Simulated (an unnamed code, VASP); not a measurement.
Zr2B3 in VASP and in the unnamed code

The input INCAR:

```
SYSTEM = Zr2B3
PREC = Accurate
ENCUT = 600
EDIFF = 1E-6
ISMEAR = 0
SIGMA = 0.1
LREAL = .FALSE.
LASPH = .TRUE.
NELM = 100
ALGO = Normal
ISIF = 3
LWAVE = .FALSE.
LCHARG = .FALSE.
GGA = PE
IBRION = 2
NSW = 90
EDIFFG = -0.04
```

Contents of KPOINTS:

```
regular mesh
0
G
  6 6 4
  0 0 0
```

File POSCAR:

```
Zr2B3
1.0
    3.6946876100      0.0000000000      0.0000000000
   -1.8473438100      3.1996933300      0.0000000000
    0.0000000000      0.0000000000      4.5951220600
Zr B
2 3
Direct
    0.6666666700      0.3333333300      0.3216702000
    0.3333333300      0.6666666700      0.6783298000
    0.6666666700      0.3333333300      0.8065447200
    0.3333333300      0.6666666700      0.1934552800
    0.0000000000      0.0000000000      0.0000000000
```

Input for the unnamed code:

```yaml
crystal:
  lattice:
    - [3.69468761, 0.0, 0.0]
    - [-1.84734381, 3.19969333, 0.0]
    - [0.0, 0.0, 4.59512206]
  atoms:
    - { symbol: Zr, position: [0.66666667, 0.33333333, 0.3216702] }
    - { symbol: Zr, position: [0.33333333, 0.66666667, 0.6783298] }
    - { symbol: B, position: [0.66666667, 0.33333333, 0.80654472] }
    - { symbol: B, position: [0.33333333, 0.66666667, 0.19345528] }
    - { symbol: B, position: [0.0, 0.0, 0.0] }
basis:
  ecutwfc: 420
kpoints:
  mp_grid: { grid: [6, 6, 4] }
hamiltonian:
  xc: pbe
scf:
  occupations: { method: gaussian, width: 0.1 }
  lower_state_search: "off"
output:
  forces: true
  stress: true
  eigenvalues: true
relax:
  adjacent_minimum: "off"
  f_tol: 0.04
  max_steps: 70
  cell: { stress_tol: 0.4 }
```

Change from the starting cell: species swapped into the In2Au3 type (P-3m1, No. 164).

Alike in both runs: task relaxation of cell and atoms; functional PBE; k mesh 6 × 6 × 4; occupations gaussian, width 0.1 eV; no spin polarisation.

|  | VASP | unnamed code |
| --- | --- | --- |
| version | VASP 6.6.1 | unnamed code |
| potentials or method | VASP PAW PBE potentials, release 64 (Zr_sv, B), cutoff 600 eV | scalar-relativistic, plane waves, PAW |
| valence electrons in the cell | 33 | 33 |

The unnamed code gave:

| Quantity | Value |
| --- | --- |
| gap on the k mesh at the Fermi level, each at its own relaxed structure (eV) | none |
| relaxed volume (Å³/atom) | 13.57 |
| relaxed length of the cell vector where the two differ most in proportion (Å) | 4.972 |

Question: Estimate VASP's values.

Answer: gap on the k mesh at the Fermi level, each at its own relaxed structure (eV): none; relaxed volume (Å³/atom): 13.59; relaxed length of the cell vector where the two differ most in proportion (Å): 4.975.

A gap of «none» marks a metal or a gap that the smearing closes.

Noted on VASP's run: the volume moved by over 15 %.

Time and hardware:

|  | VASP | unnamed code |
| --- | --- | --- |
| wall time | not given | 22 s |
| run on | 1 core | 1 thread |
| processor | Intel Xeon 8259CL | Intel Xeon at 2.7 GHz |
| launch command | `mpirun -np 1 vasp_std > vasp.out` | `dft run input.yaml --threads 1 --pin off --max-ram 2560MiB --backend cpu --events-out ev --progress --plain --runs-dir out` |

Each time is that of a single run on a shared host, so it is rough. The unnamed code's time covers its whole relaxation, of 9 steps. The unnamed code was a development build. These times show the scale of the cost.
